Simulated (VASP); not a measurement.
# HoF2 in VASP: relaxation of cell and atoms with PBE

Aim: the relaxation of cell and atoms of HoF2 with PBE.

Everything below comes from runs of VASP 6.6.1. Logs are shortened: lines on timing, memory, paths and dates and some standing lists are left out, and cuts for length are marked.

**1. The cell of the first run**

The typed cell holds 6 atoms: a = 4.074 Å, b = 4.074 Å, c = 5.134 Å, α = 90.00°, β = 90.00°, γ = 90.00°.

The cell was generated, and may not be a known phase.

**2. Relaxation of cell and atoms, PBE**

INCAR

```
  PREC = Accurate
  ENCUT = 600
  EDIFF = 1E-7
  ISMEAR = 0
  SIGMA = 0.1
  LREAL = F
  LASPH = T
  NELM = 200
  ALGO = Normal
  ISIF = 3
  LWAVE = F
  LCHARG = F
  GGA = PE
  IBRION = 2
  NSW = 100
  EDIFFG = -0.01
  GGA_COMPAT = F
  NELMIN = 4
  LMAXMIX = 6
```

KPOINTS

```
Automatic mesh
0
Gamma
  10 10 8
```

POSCAR

```
HoF2
1.0
    4.0739205961      0.0000000000      0.0000000000
    0.0000000000      4.0739205961      0.0000000000
    0.0000000000      0.0000000000      5.1341047580
Ho F
2 4
Direct
    0.0000000000      0.0000000000      0.0000000000
    0.5000000000      0.5000000000      0.5000000000
    0.0000000000      0.5000000000      0.2499459273
    0.0000000000      0.5000000000      0.7499459273
    0.5000000000      0.0000000000      0.2500540727
    0.5000000000      0.0000000000      0.7500540727
```

Potentials or basis: VASP PAW PBE potentials, release 64 (Ho_3, F), 4f in core.

Command:

```sh
$ cat potpaw_PBE.64/Ho_3/POTCAR potpaw_PBE.64/F/POTCAR > POTCAR
$ mpirun -np 1 vasp_std > vasp.out
```

OUTCAR:

```text
PREC = Accurate
   ENCUT = 600
   EDIFF = 1E-7
   ISMEAR = 0
   LREAL = F
   LASPH = T
   NELM = 200
   ISIF = 3
   GGA = PE
   IBRION = 2
   NSW = 100
   EDIFFG = -0.01
   NELMIN = 4

 ion  position               nearest neighbor table
   1  0.000  0.000  0.000-   3 2.41   6 2.41   3 2.41   6 2.41   5 2.41   4 2.41   5 2.41   4 2.41

   2  0.500  0.500  0.500-   4 2.41   5 2.41   5 2.41   4 2.41   3 2.41   6 2.41   3 2.41   6 2.41

   3  0.000  0.500  0.250-   1 2.41   1 2.41   2 2.41   2 2.41
   4  0.000  0.500  0.750-   2 2.41   2 2.41   1 2.41   1 2.41
   5  0.500  0.000  0.250-   2 2.41   2 2.41   1 2.41   1 2.41
   6  0.500  0.000  0.750-   1 2.41   1 2.41   2 2.41   2 2.41

  LATTYP: Found a simple tetragonal cell.
 ALAT       =     4.0739205961
 C/A-ratio  =     1.2602368252

  Lattice vectors:

 A1 = (   4.0739205961,   0.0000000000,   0.0000000000)
 A2 = (   0.0000000000,   4.0739205961,   0.0000000000)
 A3 = (   0.0000000000,   0.0000000000,   5.1341047580)

Analysis of symmetry for initial positions (statically):
=====================================================================
 Subroutine PRICEL returns:
 Original cell was already a primitive cell.

 Routine SETGRP: Setting up the symmetry group for a
 simple tetragonal supercell.

 Subroutine GETGRP returns: Found 16 space group operations
 (whereof  8 operations were pure point group operations)
 out of a pool of 16 trial point group operations.

The static configuration has the point symmetry D_2d.
 The point group associated with its full space group is D_4h.

Analysis of symmetry for dynamics (positions and initial velocities):
=====================================================================
 Subroutine PRICEL returns:
 Original cell was already a primitive cell.

 Routine SETGRP: Setting up the symmetry group for a
 simple tetragonal supercell.

 Subroutine GETGRP returns: Found 16 space group operations
 (whereof  8 operations were pure point group operations)
 out of a pool of 16 trial point group operations.

The dynamic configuration has the point symmetry D_2d.
 The point group associated with its full space group is D_4h.
[... 168 lines left out ...]

 VOLUME and BASIS-vectors are now :
 -----------------------------------------------------------------------------
  energy-cutoff  :      600.00
  volume of cell :       85.21
      direct lattice vectors                 reciprocal lattice vectors
     4.073920596  0.000000000  0.000000000     0.245463793  0.000000000  0.000000000
     0.000000000  4.073920596  0.000000000     0.000000000  0.245463793  0.000000000
     0.000000000  0.000000000  5.134104758     0.000000000  0.000000000  0.194775924

 POSITION                                       TOTAL-FORCE (eV/Angst)
 -----------------------------------------------------------------------------------
      0.00000      0.00000      0.00000        -0.000000      0.000000      0.000000
      2.03696      2.03696      2.56705         0.000000     -0.000000      0.000000
      0.00000      2.03696      1.28325         0.000000      0.000000      0.000530
      0.00000      2.03696      3.85030         0.000000      0.000000      0.000530
      2.03696      0.00000      1.28380         0.000000      0.000000     -0.000530
      2.03696      0.00000      3.85086        -0.000000      0.000000     -0.000530
 -----------------------------------------------------------------------------------
    total drift:                                0.000000      0.000000      0.000000

  FREE ENERGIE OF THE ION-ELECTRON SYSTEM (eV)
  ---------------------------------------------------
  free  energy   TOTEN  =       -35.7860090627 eV

  energy  without entropy=      -35.7692993247  energy(sigma->0) =      -35.77765419

--------------------------------------- Ionic step        2  -------------------------------------------

 number of electron      45.9999971 magnetization

 Free energy of the ion-electron system (eV)
  ---------------------------------------------------
  ext. energy  EPLUGINS =         0.00000000
  ---------------------------------------------------
  free energy    TOTEN  =       -35.78603818 eV

  energy without entropy =      -35.76926854  energy(sigma->0) =      -35.77765336

 E-fermi :   6.0335     XC(G=0): -10.5338

 val. band max:        5.9922763455   @ k =   0.2000   0.2000   0.2500
 cond. band min:       6.0386760304   @ k =   0.2000   0.0000   0.2500
 fundamental gap:      0.0463996848
 Fermi energy:         6.0334630613

 k-point     1 :       0.0000    0.0000    0.0000
  band No.  band energies     occupation
      1     -22.3101      2.00000
      2     -21.6573      2.00000
      3     -21.3177      2.00000
      4     -20.8428      2.00000
      5     -20.6067      2.00000
      6     -20.6067      2.00000
[... 709 lines left out ...]
     26       7.6977      0.00000
     27       8.0012      0.00000

 [... further k-points ...]

------------------------ aborting loop because EDIFF is reached ----------------------------------------

  FORCE on cell =-STRESS in cart. coord.  units (eV):
  Direction    XX          YY          ZZ          XY          YZ          ZX
  --------------------------------------------------------------------------------------
  -------------------------------------------------------------------------------------
  Total       -0.0596329     -0.0596329     -0.0040402      0.0000000     -0.0000000      0.0000000
  in kB       -1.1198840     -1.1198840     -0.0758741      0.0000000     -0.0000000      0.0000000
  external PRESSURE =      -0.7718807 kB  Pullay stress =       0.0000000 kB

 VOLUME and BASIS-vectors are now :
 -----------------------------------------------------------------------------
  energy-cutoff  :      600.00
  volume of cell :       85.31
      direct lattice vectors                 reciprocal lattice vectors
     4.075100776  0.000000000  0.000000000     0.245392704  0.000000000  0.000000000
     0.000000000  4.075100776  0.000000000     0.000000000  0.245392704  0.000000000
     0.000000000 -0.000000000  5.137439959     0.000000000  0.000000000  0.194649477

 POSITION                                       TOTAL-FORCE (eV/Angst)
 -----------------------------------------------------------------------------------
      4.07510      0.00000      0.00000         0.000000     -0.000000      0.000000
      2.03755      2.03755      2.56872        -0.000000      0.000000      0.000000
      0.00000      2.03755      1.28411         0.000000     -0.000000      0.000480
      0.00000      2.03755      3.85283        -0.000000     -0.000000      0.000480
      2.03755     -0.00000      1.28461         0.000000      0.000000     -0.000480
      2.03755     -0.00000      3.85333         0.000000      0.000000     -0.000480
 -----------------------------------------------------------------------------------
    total drift:                                0.000000      0.000000     -0.000000

  FREE ENERGIE OF THE ION-ELECTRON SYSTEM (eV)
  ---------------------------------------------------
  free  energy   TOTEN  =       -35.7860381787 eV

  energy  without entropy=      -35.7692685394  energy(sigma->0) =      -35.77765336

 reached required accuracy - stopping structural energy minimisation
```

OSZICAR:

```text
N       E                     dE             d eps       ncg     rms          rms(c)
DAV:   1     0.785170202726E+03    0.78517E+03   -0.21800E+04  6142   0.193E+03
DAV:   2     0.755729769732E+02   -0.70960E+03   -0.70064E+03  9109   0.740E+02
DAV:   3    -0.332084614595E+02   -0.10878E+03   -0.10573E+03  9342   0.245E+02
DAV:   4    -0.381081580024E+02   -0.48997E+01   -0.47546E+01  9417   0.551E+01
[... 15 lines left out ...]
DAV:   4    -0.357860398671E+02    0.11246E-04   -0.47614E-05  9268   0.801E-02    0.158E-02
DAV:   5    -0.357860389420E+02    0.92519E-06   -0.82541E-06  8380   0.232E-02    0.624E-03
DAV:   6    -0.357860383175E+02    0.62445E-06   -0.83887E-07  7716   0.796E-03    0.161E-03
DAV:   7    -0.357860382137E+02    0.10378E-06   -0.49611E-08  4100   0.352E-03    0.122E-03
DAV:   8    -0.357860381787E+02    0.35020E-07   -0.58713E-08  3988   0.340E-03
   2 F= -.35786038E+02 E0= -.35777653E+02  d E =-.291160E-04
```

CONTCAR:

```text
HoF2
   1.00000000000000
     4.0751007762703617    0.0000000000000000    0.0000000000000000
     0.0000000000000000    4.0751007762703617    0.0000000000000000
     0.0000000000000000   -0.0000000000000000    5.1374399590731414
  Ho              F
     2     4
Direct
     1.0000000000000000    0.0000000000000000    0.0000000000000000
     0.5000000000000000    0.5000000000000000    0.5000000000000000
     0.0000000000000000    0.5000000000000000    0.2499509066248930
     0.0000000000000000    0.5000000000000000    0.7499509066248931
     0.5000000000000000    0.0000000000000000    0.2500490933751070
     0.5000000000000000    0.0000000000000000    0.7500490933751069

  0.00000000E+00  0.00000000E+00  0.00000000E+00
  0.00000000E+00  0.00000000E+00  0.00000000E+00
  0.00000000E+00  0.00000000E+00  0.00000000E+00
  0.00000000E+00  0.00000000E+00  0.00000000E+00
  0.00000000E+00  0.00000000E+00  0.00000000E+00
  0.00000000E+00  0.00000000E+00  0.00000000E+00
```

Run time: 9.4 min. Hardware: 1 thread of AMD EPYC 9R14 (Zen 4), shared host; peak memory 0.36 GiB.

Results:

```
Free energy                           : -35.7860 eV
Relaxed volume                        : 14.22 Å³/atom
Relaxed cell                          : a = 4.075 Å, b = 4.075 Å, c = 5.137 Å, α = 90.00°, β = 90.00°, γ = 90.00°
Space group after relaxing (to 0.1 Å) : I4/mmm (No. 139)
Energy gained by relaxing             : 0.0 meV/atom
Ionic steps                           : 2
Pressure after relaxing               : -0.1 GPa
Band gap on the k mesh                : zero (bands 23 and 24 overlap by 1.84 eV)
```

Stress tensor (GPa, compression positive):
```
-0.11  0.00  0.00
 0.00 -0.11  0.00
 0.00  0.00 -0.01
```

Final structure:
```
Ho F
1.0
     4.07510    0.00000    0.00000
     0.00000    4.07510    0.00000
     0.00000    0.00000    5.13744
Ho F
2 4
Direct
  0.00000 0.00000 0.00000
  0.50000 0.50000 0.50000
  0.00000 0.50000 0.24995
  0.00000 0.50000 0.74995
  0.50000 0.00000 0.25005
  0.50000 0.00000 0.75005
```

Levels at points of the mesh, in eV from the Fermi level:
| k point | band 21 | band 22 | band 23 | band 24 | band 25 | band 26 |
| --- | --- | --- | --- | --- | --- | --- |
| (0.00, 0.00, 0.00) | -7.47 | -7.35 | -1.64 | -0.48 | 0.40 | 1.70 |
| (0.50, 0.00, 0.00) | -7.50 | -7.50 | -0.18 | -0.18 | 1.18 | 1.18 |
| (0.50, 0.50, 0.00) | -7.63 | -7.63 | -0.63 | -0.63 | 1.16 | 1.16 |
| (0.00, 0.00, 0.50) | -8.16 | -8.16 | 0.65 | 0.65 | 1.08 | 1.13 |
| (0.50, 0.00, 0.50) | -8.46 | -8.46 | 1.20 | 1.20 | 1.22 | 1.22 |
| (0.50, 0.50, 0.50) | -8.13 | -8.13 | 0.22 | 0.22 | 1.51 | 1.51 |

Caveat: spin-orbit coupling is left out, which moves the levels of the heavy elements; the 4f electrons are frozen in the core, so they carry no moment and show no levels; the run has no spin polarisation.

The gap in the log of VASP goes by the Fermi energy; the results here count the filled bands.